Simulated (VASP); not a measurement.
# NaI (F-43m) in VASP: notebook

The runs below take NaI through single point, with PBE.

All numbers are computed with VASP 6.6.1; they aren't measurements. Logs are shortened: lines on timing, memory, paths and dates and some standing lists are left out, and cuts for length are marked.

**1. The cell of the first run**

Symmetry: F-43m, No. 216, cubic system. The conventional cell has a = 7.086 Å, b = 7.086 Å, c = 7.086 Å, α = 90.00°, β = 90.00°, γ = 90.00°. Within 4.0 Å of Na (site symmetry -43m) lie 4 I at 3.07 Å. Within 4.0 Å of I (site symmetry -43m) lie 4 Na at 3.07 Å.

**2. Single point, PBE**

INCAR reads:

```
PREC     = Accurate       # precision mode
ENCUT    = 520            # plane-wave cutoff, eV
EDIFF    = 1E-7           # SCF threshold, eV
ISMEAR   = 0              # smearing method
SIGMA    = 0.01           # smearing width, eV
LREAL    = F              # projectors in reciprocal space
LASPH    = T              # aspherical terms in the spheres
NELM     = 80             # most SCF steps
ALGO     = Normal         # electronic algorithm
ISIF     = 2              # what is computed and relaxed
LWAVE    = F              # write WAVECAR
LCHARG   = T              # write CHGCAR
GGA      = PE             # functional
LELF     = T              # ELF
LVHAR    = T            
NBANDS   = 14             # bands
```

KPOINTS reads:

```
Automatic mesh
0
Gamma
  4 4 4
```

POSCAR reads:

```
NaI
1.0
    0.0000000000      3.5431917333      3.5431917333
    3.5431917333      0.0000000000      3.5431917333
    3.5431917333      3.5431917333      0.0000000000
Na I
1 1
Direct
    0.0000000000      0.0000000000      0.0000000000
    0.2500000000      0.2500000000      0.2500000000
```

Potentials or basis: VASP PAW PBE potentials, release 64 (Na_pv, I).

Run with:

```console
cat potpaw_PBE.64/Na_pv/POTCAR potpaw_PBE.64/I/POTCAR > POTCAR
mpirun -np 1 vasp_std > vasp.out
```

OUTCAR:

```text
PREC = Accurate
   ENCUT = 520
   EDIFF = 1E-7
   ISMEAR = 0
   LREAL = F
   LASPH = T
   NELM = 80
   ISIF = 2
   GGA = PE

 ion  position               nearest neighbor table
   1  0.000  0.000  0.000-   2 3.07   2 3.07   2 3.07   2 3.07
   2  0.250  0.250  0.250-   1 3.07   1 3.07   1 3.07   1 3.07

  LATTYP: Found a face centered cubic cell.
 ALAT       =     7.0863834666

  Lattice vectors:

 A1 = (   0.0000000000,   3.5431917333,   3.5431917333)
 A2 = (   3.5431917333,   0.0000000000,   3.5431917333)
 A3 = (   3.5431917333,   3.5431917333,   0.0000000000)

Analysis of symmetry for initial positions (statically):
=====================================================================
 Subroutine PRICEL returns:
 Original cell was already a primitive cell.

 Routine SETGRP: Setting up the symmetry group for a
 face centered cubic supercell.

 Subroutine GETGRP returns: Found 24 space group operations
 (whereof 24 operations were pure point group operations)
 out of a pool of 48 trial point group operations.

The static configuration has the point symmetry T_d .

Analysis of symmetry for dynamics (positions and initial velocities):
=====================================================================
 Subroutine PRICEL returns:
 Original cell was already a primitive cell.

 Routine SETGRP: Setting up the symmetry group for a
 face centered cubic supercell.

 Subroutine GETGRP returns: Found 24 space group operations
 (whereof 24 operations were pure point group operations)
 out of a pool of 48 trial point group operations.

The dynamic configuration has the point symmetry T_d .

 Subroutine INISYM returns: Found 24 space group operations
 (whereof 24 operations are pure point group operations),
 and found     1 'primitive' translations

----------------------------------------------------------------------------------------

                                     Primitive cell

  volume of cell :      88.9639

  direct lattice vectors                    reciprocal lattice vectors
     0.000000000  3.543191733  3.543191733    -0.141115705  0.141115705  0.141115705
     3.543191733  0.000000000  3.543191733     0.141115705 -0.141115705  0.141115705
     3.543191733  3.543191733  0.000000000     0.141115705  0.141115705 -0.141115705

  length of vectors
     5.010829803  5.010829803  5.010829803     0.244419571  0.244419571  0.244419571

  position of ions in fractional coordinates (direct lattice)
     0.000000000  0.000000000  0.000000000
     0.250000000  0.250000000  0.250000000

  ion indices of the primitive-cell ions
   primitive index   ion index
                 1           1
                 2           2

----------------------------------------------------------------------------------------

 KPOINTS: Automatic mesh

Automatic generation of k-mesh.
 Grid dimensions read from file:
 generate k-points for:    4    4    4

 Generating k-lattice:

  Cartesian coordinates                     Fractional coordinates (reciprocal lattice)
    -0.035278926  0.035278926  0.035278926     0.250000000  0.000000000  0.000000000
     0.035278926 -0.035278926  0.035278926     0.000000000  0.250000000  0.000000000
     0.035278926  0.035278926 -0.035278926     0.000000000  0.000000000  0.250000000

  Length of vectors
     0.061104893  0.061104893  0.061104893

  Shift w.r.t. Gamma in fractional coordinates (k-lattice)
     0.000000000  0.000000000  0.000000000

 Subroutine IBZKPT returns following result:
 ===========================================

 Found      8 irreducible k-points:

 Following reciprocal coordinates:
            Coordinates               Weight
  0.000000  0.000000  0.000000      1.000000
  0.250000  0.000000  0.000000      8.000000
  0.500000  0.000000  0.000000      4.000000
  0.250000  0.250000  0.000000      6.000000
  0.500000  0.250000  0.000000     24.000000
 -0.250000  0.250000  0.000000     12.000000
  0.500000  0.500000  0.000000      3.000000
 -0.250000  0.500000  0.250000      6.000000
   k-points           NKPTS =      8   k-points in BZ     NKDIM =      8   number of bands    NBANDS=     14
   number of dos      NEDOS =    301   number of ions     NIONS =      2
   total plane-waves  NPLWV =  64000
   dimension x,y,z NGX =    40 NGY =   40 NGZ =   40
   dimension x,y,z NGXF=    80 NGYF=   80 NGZF=   80
   ions per type =               1   1
   NGX,Y,Z   is equivalent  to a cutoff of  13.27, 13.27, 13.27 a.u.
   NGXF,Y,Z  is equivalent  to a cutoff of  26.54, 26.54, 26.54 a.u.
 SYSTEM =  unknown system
   PREC   = accura    normal or accurate (medium, high low for compatibility)
   ISTART =      0    job   : 0-new  1-cont  2-samecut
   ICHARG =      2    charge: 1-file 2-atom 10-const
   ISPIN  =      1    spin polarized calculation?
   LNONCOLLINEAR =      F non collinear calculations
   LSORBIT =      F    spin-orbit coupling
   LASPH  =      T    aspherical Exc in radial PAW
   ENCUT  =  520.0 eV  38.22 Ry    6.18 a.u.   9.32  9.32  9.32*2*pi/ulx,y,z
   NELM   =     80;   NELMIN=  2; NELMDL= -5     # of ELM steps
   EDIFF  = 0.1E-06   stopping-criterion for ELM
   LREAL  =      F    real-space projection
   EDIFFG = 0.1E-05   stopping-criterion for IOM
   NSW    =      0    number of steps for IOM
   IBRION =     -1    ionic relax: 0-MD 1-quasi-New 2-CG
   NFREE  =      0    steps in history (QN), initial steepest desc. (CG)
   ISIF   =      2    stress and relaxation
   ISYM   =      2    0-nonsym 1-usesym 2-fastsym
   POTIM  = 0.5000    time-step for ionic-motion
   TEBEG  =    0.0;   TEEND  =   0.0 temperature during run
   PSTRESS=    0.0 pullay stress
   NELECT =      14.0000    total number of electrons
   NUPDOWN=      -1.0000    fix difference up-down
   EMIN   =  10.00;   EMAX   =-10.00  energy-range for DOS
   EFERMI =   0.00;   METHOD = LEGACY
   ISMEAR =     0;   SIGMA  =   0.01  broadening in eV -4-tet -1-fermi 0-gaus
   EFERMI_NEDOS =   21; number of points for ismear=-14 and -15
   IALGO  =     38    algorithm
   IMIX   =      4    mixing-type and parameters
     AMIX     =   0.40;   BMIX     =  1.00
     AMIX_MAG =   1.60;   BMIX_MAG =  1.00
  volume/ion in A,a.u.               =      44.48       300.18
  Fermi-wavevector in a.u.,A,eV,Ry     =   0.883852  1.670238 10.628793  0.781194
  Thomas-Fermi vector in A             =   2.004674
   LORBIT       =      0    0 simple, 1 ext, 2 COOP (PROOUT), +10 PAW based schemes
   GGA     = PE    functional components
   LHFCALC =     F    Hartree Fock is set to
   AEXX    =    0.0000 exact exchange contribution
   IVDW    =     0    specifies the selected vdW correction
   LEPSILON=     F    determine dielectric tensor
   LRPA    =     F    only Hartree local field effects (RPA)
 non-spin polarized calculation
 Gauss-broadening in eV      SIGMA  =   0.01
  energy-cutoff  :      520.00
  volume of cell :       88.96
 maximum number of plane-waves:      2421
 NGX is ok and might be reduce to    40

 number of electron      14.0000001 magnetization

 Free energy of the ion-electron system (eV)
  ---------------------------------------------------
  ext. energy  EPLUGINS =         0.00000000
  ---------------------------------------------------
  free energy    TOTEN  =        -5.28913620 eV

  energy without entropy =       -5.28913620  energy(sigma->0) =       -5.28913620

 E-fermi :  -1.0570     XC(G=0):  -6.4604

 val. band max:       -1.1084763854   @ k =   0.0000   0.0000   0.0000
 cond. band min:       2.7131583207   @ k =   0.0000   0.0000   0.0000
 fundamental gap:      3.8216347061
 Fermi energy:        -1.0570027985

 k-point     1 :       0.0000    0.0000    0.0000
  band No.  band energies     occupation
      1     -23.1989      2.00000
      2     -23.1989      2.00000
      3     -23.1989      2.00000
      4     -11.5410      2.00000
      5      -1.1085      2.00000
      6      -1.1085      2.00000
      7      -1.1085      2.00000
      8       2.7132      0.00000
      9       6.7900      0.00000
     10       6.7900      0.00000
     11       6.7900      0.00000
     12       8.5614      0.00000
     13       8.5614      0.00000
     14       9.8643      0.00000

 k-point     2 :       0.2500    0.0000    0.0000
  band No.  band energies     occupation
      1     -23.2002      2.00000
      2     -23.1991      2.00000
      3     -23.1991      2.00000
      4     -11.4773      2.00000
      5      -1.8110      2.00000
      6      -1.1766      2.00000
      7      -1.1766      2.00000
      8       3.7673      0.00000
      9       6.2835      0.00000
     10       6.9018      0.00000
     11       6.9018      0.00000
     12       8.2849      0.00000
     13       8.2849      0.00000
     14       9.2876      0.00000

 k-point     3 :       0.5000    0.0000    0.0000
  band No.  band energies     occupation
      1     -23.2015      2.00000
      2     -23.1993      2.00000
      3     -23.1993      2.00000
      4     -11.4116      2.00000
      5      -2.3308      2.00000
      6      -1.2413      2.00000
      7      -1.2413      2.00000
      8       4.3025      0.00000
      9       6.5558      0.00000
     10       6.5558      0.00000
     11       6.6111      0.00000
     12       9.4274      0.00000
     13      10.1222      0.00000
     14      10.1222      0.00000
[... 52 lines left out ...]
 k-point     7 :       0.5000    0.5000    0.0000
  band No.  band energies     occupation
      1     -23.2017      2.00000
      2     -23.1997      2.00000
      3     -23.1997      2.00000
      4     -11.3696      2.00000
      5      -2.2406      2.00000
      6      -1.5056      2.00000
      7      -1.5056      2.00000
      8       4.0787      0.00000
      9       5.0843      0.00000
     10       7.9180      0.00000
     11       9.3329      0.00000
     12       9.3329      0.00000
     13      10.4677      0.00000
     14      10.6500      0.00000

 k-point     8 :      -0.2500    0.5000    0.2500
  band No.  band energies     occupation
      1     -23.2014      2.00000
      2     -23.2000      2.00000
      3     -23.1997      2.00000
      4     -11.3690      2.00000
      5      -1.9743      2.00000
      6      -1.8378      2.00000
      7      -1.5579      2.00000
      8       4.9616      0.00000
      9       6.1627      0.00000
     10       6.4875      0.00000
     11       6.7757      0.00000
     12       9.6706      0.00000
     13      10.1781      0.00000
     14      10.6415      0.00000

------------------------ aborting loop because EDIFF is reached ----------------------------------------

  FORCE on cell =-STRESS in cart. coord.  units (eV):
  Direction    XX          YY          ZZ          XY          YZ          ZX
  --------------------------------------------------------------------------------------
  -------------------------------------------------------------------------------------
  Total        0.2184148      0.2184148      0.2184148     -0.0000000     -0.0000000     -0.0000000
  in kB        3.9334967      3.9334967      3.9334967     -0.0000000     -0.0000000     -0.0000000
  external PRESSURE =       3.9334967 kB  Pullay stress =       0.0000000 kB

 VOLUME and BASIS-vectors are now :
 -----------------------------------------------------------------------------
  energy-cutoff  :      520.00
  volume of cell :       88.96
      direct lattice vectors                 reciprocal lattice vectors
     0.000000000  3.543191733  3.543191733    -0.141115705  0.141115705  0.141115705
     3.543191733  0.000000000  3.543191733     0.141115705 -0.141115705  0.141115705
     3.543191733  3.543191733  0.000000000     0.141115705  0.141115705 -0.141115705

 POSITION                                       TOTAL-FORCE (eV/Angst)
 -----------------------------------------------------------------------------------
      0.00000      0.00000      0.00000        -0.000000     -0.000000     -0.000000
      1.77160      1.77160      1.77160         0.000000      0.000000      0.000000
 -----------------------------------------------------------------------------------
    total drift:                                0.000001      0.000001      0.000001

  FREE ENERGIE OF THE ION-ELECTRON SYSTEM (eV)
  ---------------------------------------------------
  free  energy   TOTEN  =        -5.2891362012 eV

  energy  without entropy=       -5.2891362012  energy(sigma->0) =       -5.28913620
```

Run time: 11 s. Hardware: 1 thread of Intel Xeon 6975P-C (Granite Rapids), shared host; peak memory 0.23 GiB.

Results:

- Free energy: -5.2891 eV
- Pressure: 0.4 GPa
- Band gap on the k mesh: 3.82 eV

Caveat: the structure was generated, so it needn't be the stable form of NaI; spin-orbit coupling is left out, which moves the levels of the heavy elements.

**3. Single point, PBE**

INCAR reads:

```
SYSTEM = NaI
ALGO = Normal
EDIFF = 1E-7
ENCUT = 520
GGA = PE
ISIF = 2
ISMEAR = 0
LASPH = .TRUE.
LCHARG = .FALSE.
LREAL = .FALSE.
LWAVE = .FALSE.
NBANDS = 14
NELM = 80
PREC = Accurate
SIGMA = 0.01
```

KPOINTS reads:

```
k-points
0
G
  4 4 4
  0 0 0
```

POSCAR is that of step 2.

Potentials or basis: VASP PAW PBE potentials, release 64 (Na_pv, I).

Run with:

```console
cat potpaw_PBE.64/Na_pv/POTCAR potpaw_PBE.64/I/POTCAR > POTCAR
mpirun -np 1 vasp_std > vasp.out
```

OUTCAR:

```text
SYSTEM = NaI
   EDIFF = 1E-7
   ENCUT = 520
   GGA = PE
   ISIF = 2
   ISMEAR = 0
   LASPH = .TRUE.
   LREAL = .FALSE.
   NELM = 80
   PREC = Accurate

 ion  position               nearest neighbor table
   1  0.000  0.000  0.000-   2 3.07   2 3.07   2 3.07   2 3.07
   2  0.250  0.250  0.250-   1 3.07   1 3.07   1 3.07   1 3.07

  LATTYP: Found a face centered cubic cell.
 ALAT       =     7.0863834666

  Lattice vectors:

 A1 = (   0.0000000000,   3.5431917333,   3.5431917333)
 A2 = (   3.5431917333,   0.0000000000,   3.5431917333)
 A3 = (   3.5431917333,   3.5431917333,   0.0000000000)

Analysis of symmetry for initial positions (statically):
=====================================================================
 Subroutine PRICEL returns:
 Original cell was already a primitive cell.

 Routine SETGRP: Setting up the symmetry group for a
 face centered cubic supercell.

 Subroutine GETGRP returns: Found 24 space group operations
 (whereof 24 operations were pure point group operations)
 out of a pool of 48 trial point group operations.

The static configuration has the point symmetry T_d .

[... 156 lines left out ...]
      4     -11.5410      2.00000
      5      -1.1085      2.00000
      6      -1.1085      2.00000
      7      -1.1085      2.00000
      8       2.7132      0.00000
      9       6.7900      0.00000
     10       6.7900      0.00000
     11       6.7900      0.00000
     12       8.5614      0.00000
     13       8.5614      0.00000
     14       9.8643      0.00000
[... 105 lines left out ...]
      1     -23.2014      2.00000
      2     -23.2000      2.00000
      3     -23.1997      2.00000
      4     -11.3690      2.00000
      5      -1.9743      2.00000
      6      -1.8378      2.00000
      7      -1.5579      2.00000
      8       4.9616      0.00000
      9       6.1627      0.00000
     10       6.4875      0.00000
     11       6.7757      0.00000
     12       9.6706      0.00000
     13      10.1781      0.00000
     14      10.6415      0.00000

------------------------ aborting loop because EDIFF is reached ----------------------------------------

  FORCE on cell =-STRESS in cart. coord.  units (eV):
  Direction    XX          YY          ZZ          XY          YZ          ZX
  --------------------------------------------------------------------------------------
  -------------------------------------------------------------------------------------
  Total        0.2184148      0.2184148      0.2184148     -0.0000000     -0.0000000     -0.0000000
  in kB        3.9334967      3.9334967      3.9334967     -0.0000000     -0.0000000     -0.0000000
  external PRESSURE =       3.9334967 kB  Pullay stress =       0.0000000 kB

 VOLUME and BASIS-vectors are now :
 -----------------------------------------------------------------------------
  energy-cutoff  :      520.00
  volume of cell :       88.96
      direct lattice vectors                 reciprocal lattice vectors
     0.000000000  3.543191733  3.543191733    -0.141115705  0.141115705  0.141115705
     3.543191733  0.000000000  3.543191733     0.141115705 -0.141115705  0.141115705
     3.543191733  3.543191733  0.000000000     0.141115705  0.141115705 -0.141115705

 POSITION                                       TOTAL-FORCE (eV/Angst)
 -----------------------------------------------------------------------------------
      0.00000      0.00000      0.00000        -0.000000     -0.000000     -0.000000
      1.77160      1.77160      1.77160         0.000000      0.000000      0.000000
 -----------------------------------------------------------------------------------
    total drift:                                0.000001      0.000001      0.000001

  FREE ENERGIE OF THE ION-ELECTRON SYSTEM (eV)
  ---------------------------------------------------
  free  energy   TOTEN  =        -5.2891362012 eV

  energy  without entropy=       -5.2891362012  energy(sigma->0) =       -5.28913620
```

OSZICAR:

```text
N       E                     dE             d eps       ncg     rms          rms(c)
DAV:   1     0.849545509970E+02    0.84955E+02   -0.62013E+03   224   0.826E+02
DAV:   2     0.208285965459E+01   -0.82872E+02   -0.76324E+02   230   0.202E+02
DAV:   3    -0.518711733723E+01   -0.72700E+01   -0.72372E+01   296   0.606E+01
DAV:   4    -0.538598847710E+01   -0.19887E+00   -0.19882E+00   306   0.109E+01
DAV:   5    -0.538828739174E+01   -0.22989E-02   -0.22989E-02   306   0.110E+00    0.164E+00
DAV:   6    -0.528751673052E+01    0.10077E+00   -0.13030E-01   248   0.169E+00    0.113E+00
DAV:   7    -0.527938717145E+01    0.81296E-02   -0.10409E-01   260   0.138E+00    0.714E-01
DAV:   8    -0.528891155390E+01   -0.95244E-02   -0.10526E-02   254   0.663E-01    0.218E-01
DAV:   9    -0.528873368974E+01    0.17786E-03   -0.23644E-04   278   0.135E-01    0.671E-02
DAV:  10    -0.528911386958E+01   -0.38018E-03   -0.45220E-04   248   0.128E-01    0.184E-02
DAV:  11    -0.528913318018E+01   -0.19311E-04   -0.44233E-05   272   0.522E-02    0.502E-03
DAV:  12    -0.528913557495E+01   -0.23948E-05   -0.35294E-06   272   0.106E-02    0.279E-03
DAV:  13    -0.528913622961E+01   -0.65467E-06   -0.71221E-07   272   0.496E-03    0.851E-04
DAV:  14    -0.528913620119E+01    0.28424E-07   -0.30983E-08   282   0.111E-03
   1 F= -.52891362E+01 E0= -.52891362E+01  d E =-.823029E-15
```

Wall time 10 s (1 thread of Intel Xeon 6975P-C (Granite Rapids), shared host); peak memory 0.23 GiB.

Results:

```
Free energy            : -5.2891 eV
Pressure               : 0.4 GPa
Band gap on the k mesh : 3.82 eV
```

Caveat: the structure was generated, so it needn't be the stable form of NaI; spin-orbit coupling is left out, which moves the levels of the heavy elements.
